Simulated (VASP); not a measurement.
NaBe2Si2, 5 atoms in the cell. The typed cell holds 5 atoms: a = 3.886 Å, b = 3.721 Å, c = 5.735 Å, α = 69.38°, β = 72.24°, γ = 89.45°. 

- Program: VASP 6.6.1
- Task: single point
- Functional: PBE
- Potentials or basis: VASP PAW PBE potentials, release 64 (Si, Be, Na_pv)
- Cutoff: 520 eV
- k mesh: 5 × 5 × 4, shifted
- Occupations: fermi-dirac, width 0.1 eV
- Spin: non-collinear spin, zero start, spin-orbit coupling
- Starting moments: [[0.0, 0.0, 0.0], [0.0, 0.0, 0.0], [0.0, 0.0, 0.0], [0.0, 0.0, 0.0], [0.0, 0.0, 0.0]] μB
- Dipole correction: no
- Further INCAR settings: ALGO = Normal; EDIFF = 1e-07; NBANDS = 34

Potentials or basis: VASP PAW PBE potentials, release 64 (Si, Be, Na_pv).

Command:

```bash
$ cat potpaw_PBE.64/Si/POTCAR potpaw_PBE.64/Be/POTCAR potpaw_PBE.64/Na_pv/POTCAR > POTCAR
$ mpirun -np 1 vasp_ncl > vasp.out
```

Hardware: 1 thread of Intel(R) Xeon(R) Platinum 8375C CPU @ 2.90GHz (Ice Lake), on a shared host.

Problem. Estimate the wall time of this run.

Solution. Run time: 10 min on 1 thread of Intel(R) Xeon(R) Platinum 8375C CPU @ 2.90GHz (Ice Lake), with other jobs on the host, peak memory 0.57 GiB. Counts: scf iterations 13, k points 100.
